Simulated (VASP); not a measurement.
# NiO (Fm-3m) in VASP: single point with PBE

Aim: the single point of NiO with PBE.

Everything below comes from runs of VASP 6.6.1. Logs are shortened: lines on timing, memory, paths and dates and some standing lists are left out, and cuts for length are marked.

## Step 1: The cell of the first run

The structure is cubic, space group Fm-3m (No. 225). The conventional cell has a = 4.172 Å, b = 4.172 Å, c = 4.172 Å, α = 90.00°, β = 90.00°, γ = 90.00°. Within 2.8 Å of Ni (site symmetry m-3m) lie 6 O at 2.09 Å. O (site symmetry m-3m) has 6 Ni at 2.09 Å within 2.8 Å.

## Step 2: Single point, PBE, collinear spin, ferromagnetic start

Contents of INCAR:

```
  ALGO = Normal
  EDIFF = 1E-6
  ENCUT = 600
  GGA = PE
  GGA_COMPAT = F
  ISIF = 2
  ISMEAR = -1
  ISPIN = 2
  LASPH = T
  LCHARG = F
  LMAXMIX = 4
  LORBIT = 11
  LREAL = F
  LWAVE = F
  MAGMOM = 1 0
  NBANDS = 19
  NELM = 200
  PREC = Accurate
  SIGMA = 0.1
```

Contents of KPOINTS:

```
k-points
0
Gamma
  9 9 9
```

Contents of POSCAR:

```
NiO
1.0
    0.0000000000      2.0859016400      2.0859016400
    2.0859016400      0.0000000000      2.0859016400
    2.0859016400      2.0859016400      0.0000000000
Ni O
1 1
Direct
    0.0000000000      0.0000000000      0.0000000000
    0.5000000000      0.5000000000      0.5000000000
```

Potentials or basis: VASP PAW PBE potentials, release 64 (Ni, O).

The run is started by

```
$ cat potpaw_PBE.64/Ni/POTCAR potpaw_PBE.64/O/POTCAR > POTCAR
$ mpirun -np 1 vasp_std > vasp.out
```

OUTCAR:

```text
EDIFF = 1E-6
   ENCUT = 600
   GGA = PE
   ISIF = 2
   ISMEAR = -1
   ISPIN = 2
   LASPH = T
   LORBIT = 11
   LREAL = F
   NELM = 200
   PREC = Accurate

 ion  position               nearest neighbor table
   1  0.000  0.000  0.000-   2 2.09   2 2.09   2 2.09   2 2.09   2 2.09   2 2.09
   2  0.500  0.500  0.500-   1 2.09   1 2.09   1 2.09   1 2.09   1 2.09   1 2.09

  LATTYP: Found a face centered cubic cell.
 ALAT       =     4.1718032800

  Lattice vectors:

 A1 = (   0.0000000000,   2.0859016400,   2.0859016400)
 A2 = (   2.0859016400,   0.0000000000,   2.0859016400)
 A3 = (   2.0859016400,   2.0859016400,   0.0000000000)

Analysis of symmetry for initial positions (statically):
=====================================================================
 Subroutine PRICEL returns:
 Original cell was already a primitive cell.

 Routine SETGRP: Setting up the symmetry group for a
 face centered cubic supercell.

 Subroutine GETGRP returns: Found 48 space group operations
 (whereof 48 operations were pure point group operations)
 out of a pool of 48 trial point group operations.

The static configuration has the point symmetry O_h .

Analysis of symmetry for dynamics (positions and initial velocities):
=====================================================================
 Subroutine PRICEL returns:
 Original cell was already a primitive cell.

 Routine SETGRP: Setting up the symmetry group for a
 face centered cubic supercell.

 Subroutine GETGRP returns: Found 48 space group operations
 (whereof 48 operations were pure point group operations)
 out of a pool of 48 trial point group operations.

The dynamic configuration has the point symmetry O_h .

Analysis of structural, dynamic, and magnetic symmetry:
=====================================================================
 Subroutine PRICEL returns:
 Original cell was already a primitive cell.

 Routine SETGRP: Setting up the symmetry group for a
 face centered cubic supercell.

 Subroutine GETGRP returns: Found 48 space group operations
 (whereof 48 operations were pure point group operations)
 out of a pool of 48 trial point group operations.

The overall configuration has the point symmetry O_h .

 Subroutine INISYM returns: Found 48 space group operations
 (whereof 48 operations are pure point group operations),
 and found     1 'primitive' translations

----------------------------------------------------------------------------------------

                                     Primitive cell

  volume of cell :      18.1515

  direct lattice vectors                    reciprocal lattice vectors
     0.000000000  2.085901640  2.085901640    -0.239704495  0.239704495  0.239704495
     2.085901640  0.000000000  2.085901640     0.239704495 -0.239704495  0.239704495
     2.085901640  2.085901640  0.000000000     0.239704495  0.239704495 -0.239704495

  length of vectors
     2.949910389  2.949910389  2.949910389     0.415180365  0.415180365  0.415180365

  position of ions in fractional coordinates (direct lattice)
     0.000000000  0.000000000  0.000000000
     0.500000000  0.500000000  0.500000000

  ion indices of the primitive-cell ions
   primitive index   ion index
                 1           1
                 2           2

----------------------------------------------------------------------------------------

 KPOINTS: k-points

Automatic generation of k-mesh.
 Grid dimensions read from file:
 generate k-points for:    9    9    9

 Generating k-lattice:

  Cartesian coordinates                     Fractional coordinates (reciprocal lattice)
    -0.026633833  0.026633833  0.026633833     0.111111111  0.000000000  0.000000000
     0.026633833 -0.026633833  0.026633833     0.000000000  0.111111111  0.000000000
     0.026633833  0.026633833 -0.026633833     0.000000000  0.000000000  0.111111111

  Length of vectors
     0.046131152  0.046131152  0.046131152

  Shift w.r.t. Gamma in fractional coordinates (k-lattice)
     0.000000000  0.000000000  0.000000000

 Subroutine IBZKPT returns following result:
 ===========================================

 Found     35 irreducible k-points:

 Following reciprocal coordinates:
            Coordinates               Weight
  0.000000  0.000000  0.000000      1.000000
  0.111111  0.000000  0.000000      8.000000
  0.222222  0.000000  0.000000      8.000000
  0.333333  0.000000  0.000000      8.000000
  0.444444  0.000000  0.000000      8.000000
  0.111111  0.111111  0.000000      6.000000
[... 16 lines left out ...]
 -0.333333  0.333333  0.000000     12.000000
  0.444444  0.444444  0.000000      6.000000
 [... further k-points ...]
   k-points           NKPTS =     35   k-points in BZ     NKDIM =     35   number of bands    NBANDS=     19
   number of dos      NEDOS =    301   number of ions     NIONS =      2
   total plane-waves  NPLWV =  13824
   dimension x,y,z NGX =    24 NGY =   24 NGZ =   24
   dimension x,y,z NGXF=    48 NGYF=   48 NGZF=   48
   ions per type =               1   1
   NGX,Y,Z   is equivalent  to a cutoff of  13.53, 13.53, 13.53 a.u.
   NGXF,Y,Z  is equivalent  to a cutoff of  27.05, 27.05, 27.05 a.u.
 SYSTEM =  unknown system
   PREC   = accura    normal or accurate (medium, high low for compatibility)
   ISTART =      0    job   : 0-new  1-cont  2-samecut
   ICHARG =      2    charge: 1-file 2-atom 10-const
   ISPIN  =      2    spin polarized calculation?
   LNONCOLLINEAR =      F non collinear calculations
   LSORBIT =      F    spin-orbit coupling
   LASPH  =      T    aspherical Exc in radial PAW
   ENCUT  =  600.0 eV  44.10 Ry    6.64 a.u.   5.89  5.89  5.89*2*pi/ulx,y,z
   NELM   =    200;   NELMIN=  2; NELMDL= -5     # of ELM steps
   EDIFF  = 0.1E-05   stopping-criterion for ELM
   LREAL  =      F    real-space projection
   EDIFFG = 0.1E-04   stopping-criterion for IOM
   NSW    =      0    number of steps for IOM
   IBRION =     -1    ionic relax: 0-MD 1-quasi-New 2-CG
   NFREE  =      0    steps in history (QN), initial steepest desc. (CG)
   ISIF   =      2    stress and relaxation
   ISYM   =      2    0-nonsym 1-usesym 2-fastsym
   POTIM  = 0.5000    time-step for ionic-motion
   TEBEG  =    0.0;   TEEND  =   0.0 temperature during run
   PSTRESS=    0.0 pullay stress
   NELECT =      16.0000    total number of electrons
   NUPDOWN=      -1.0000    fix difference up-down
   EMIN   =  10.00;   EMAX   =-10.00  energy-range for DOS
   EFERMI =   0.00;   METHOD = LEGACY
   ISMEAR =    -1;   SIGMA  =   0.10  broadening in eV -4-tet -1-fermi 0-gaus
   EFERMI_NEDOS =   21; number of points for ismear=-14 and -15
   IALGO  =     38    algorithm
   IMIX   =      4    mixing-type and parameters
     AMIX     =   0.40;   BMIX     =  1.00
     AMIX_MAG =   1.60;   BMIX_MAG =  1.00
  volume/ion in A,a.u.               =       9.08        61.25
  Fermi-wavevector in a.u.,A,eV,Ry     =   1.569680  2.966264 33.523312  2.463894
  Thomas-Fermi vector in A             =   2.671526
   LORBIT       =     11    0 simple, 1 ext, 2 COOP (PROOUT), +10 PAW based schemes
   GGA     = PE    functional components
   LHFCALC =     F    Hartree Fock is set to
   AEXX    =    0.0000 exact exchange contribution
   IVDW    =     0    specifies the selected vdW correction
   LEPSILON=     F    determine dielectric tensor
   LRPA    =     F    only Hartree local field effects (RPA)
 spin polarized calculation
  energy-cutoff  :      600.00
  volume of cell :       18.15
 maximum number of plane-waves:       620
   NGX = 11   NGY = 11   NGZ = 11

 number of electron      16.0000001 magnetization       1.6444063

 Free energy of the ion-electron system (eV)
  ---------------------------------------------------
  ext. energy  EPLUGINS =         0.00000000
  ---------------------------------------------------
  free energy    TOTEN  =       -11.49032809 eV

  energy without entropy =      -11.44733259  energy(sigma->0) =      -11.46883034

 E-fermi :   7.9476     XC(G=0): -12.7000

 val. band max:        7.9098195855   @ k =   0.2222   0.1111   0.0000
 cond. band min:       7.9671299713   @ k =   0.1111   0.1111   0.0000
 fundamental gap:      0.0573103858
 Fermi energy:         7.9475770472

 spin component 1

 k-point     1 :       0.0000    0.0000    0.0000
  band No.  band energies     occupation
      1     -12.4654      1.00000
      2       4.9048      1.00000
      3       4.9048      1.00000
      4       4.9227      1.00000
      5       4.9227      1.00000
      6       4.9227      1.00000
[... 11 lines left out ...]
     18      33.9298      0.00000
     19      33.9298      0.00000
[... 485 lines left out ...]
 k-point    24 :       0.4444    0.4444    0.0000
  band No.  band energies     occupation
      1     -11.0676      1.00000
      2       0.9533      1.00000
      3       3.6184      1.00000
      4       3.6184      1.00000
      5       4.4834      1.00000
      6       5.2380      1.00000
[... 11 lines left out ...]
     18      40.7657      0.00000
     19      41.9107      0.00000

 [... further k-points ...]

 spin component 2

 k-point     1 :       0.0000    0.0000    0.0000
  band No.  band energies     occupation
      1     -12.0676      1.00000
      2       5.3831      1.00000
      3       5.3831      1.00000
      4       5.3831      1.00000
      5       6.1079      1.00000
      6       6.1081      1.00000
[... 11 lines left out ...]
     18      34.4973      0.00000
     19      34.4975      0.00000
[... 485 lines left out ...]
 k-point    24 :       0.4444    0.4444    0.0000
  band No.  band energies     occupation
      1     -10.5966      1.00000
      2       1.3046      1.00000
      3       4.0382      1.00000
      4       4.0382      1.00000
      5       5.1529      1.00000
      6       7.2228      0.99929
[... 11 lines left out ...]
     18      40.8749      0.00000
     19      42.3215      0.00000

 [... further k-points ...]

------------------------ aborting loop because EDIFF is reached ----------------------------------------

  FORCE on cell =-STRESS in cart. coord.  units (eV):
  Direction    XX          YY          ZZ          XY          YZ          ZX
  --------------------------------------------------------------------------------------
  -------------------------------------------------------------------------------------
  Total        0.5482447      0.5482447      0.5482447     -0.0000000      0.0000000     -0.0000000
  in kB       48.3919946     48.3919946     48.3919946     -0.0000000      0.0000000     -0.0000000
  external PRESSURE =      48.3919946 kB  Pullay stress =       0.0000000 kB

 VOLUME and BASIS-vectors are now :
 -----------------------------------------------------------------------------
  energy-cutoff  :      600.00
  volume of cell :       18.15
      direct lattice vectors                 reciprocal lattice vectors
     0.000000000  2.085901640  2.085901640    -0.239704495  0.239704495  0.239704495
     2.085901640  0.000000000  2.085901640     0.239704495 -0.239704495  0.239704495
     2.085901640  2.085901640  0.000000000     0.239704495  0.239704495 -0.239704495

 POSITION                                       TOTAL-FORCE (eV/Angst)
 -----------------------------------------------------------------------------------
      0.00000      0.00000      0.00000         0.000000      0.000000      0.000000
      2.08590      2.08590      2.08590         0.000000      0.000000      0.000000
 -----------------------------------------------------------------------------------
    total drift:                                0.000000     -0.000000     -0.000000

  FREE ENERGIE OF THE ION-ELECTRON SYSTEM (eV)
  ---------------------------------------------------
  free  energy   TOTEN  =       -11.4903280915 eV

  energy  without entropy=      -11.4473325909  energy(sigma->0) =      -11.46883034

 total charge

# of ion       s       p       d       tot
------------------------------------------
    1        0.332   0.406   8.259   8.997
    2        1.554   3.422   0.000   4.976
--------------------------------------------------
tot          1.887   3.828   8.259  13.973

 magnetization (x)

# of ion       s       p       d       tot
------------------------------------------
    1        0.011   0.015   1.337   1.363
    2        0.027   0.215   0.000   0.242
--------------------------------------------------
tot          0.038   0.230   1.337   1.604
```

It took 29 s on 1 thread of Intel Xeon 8481C, shared host; peak memory 0.16 GiB.

Results:

```
Free energy                                           : -11.4903 eV
Pressure                                              : 4.8 GPa
Net moment                                            : 1.64 μB per cell
Site moments                                          : Ni +1.36; O +0.24 μB
Valence electrons inside the program's atomic spheres : Ni 9.00; O 4.98
```

Levels at points of the mesh, in eV from the Fermi level:
Spin up:
```csv
k point,band 5,band 6,band 7,band 8,band 9,band 10,band 11,band 12,band 13,band 14
"(0.00, 0.00, 0.00)",-3.02,-3.02,-2.61,-2.61,-2.61,1.55,17.86,18.96,18.96,18.96
```
Spin down:
```
           k point  band 3  band 4  band 5  band 6  band 7  band 8  band 9  band 10  band 11  band 12
(0.00, 0.00, 0.00)   -2.56   -2.56   -1.84   -1.84   -1.84   -0.65   -0.65     1.88    17.81    19.16
```

Caveat: the cell stands under pressure; a cell with one magnetic atom can't hold antiferromagnetic order, which such compounds often take; semilocal functionals often make such compounds metallic where correlation or magnetic order opens a gap, which also shifts bond lengths. With open d or f shells a metallic result of PBE can be an artefact of self-interaction; +U or a hybrid may open a gap.
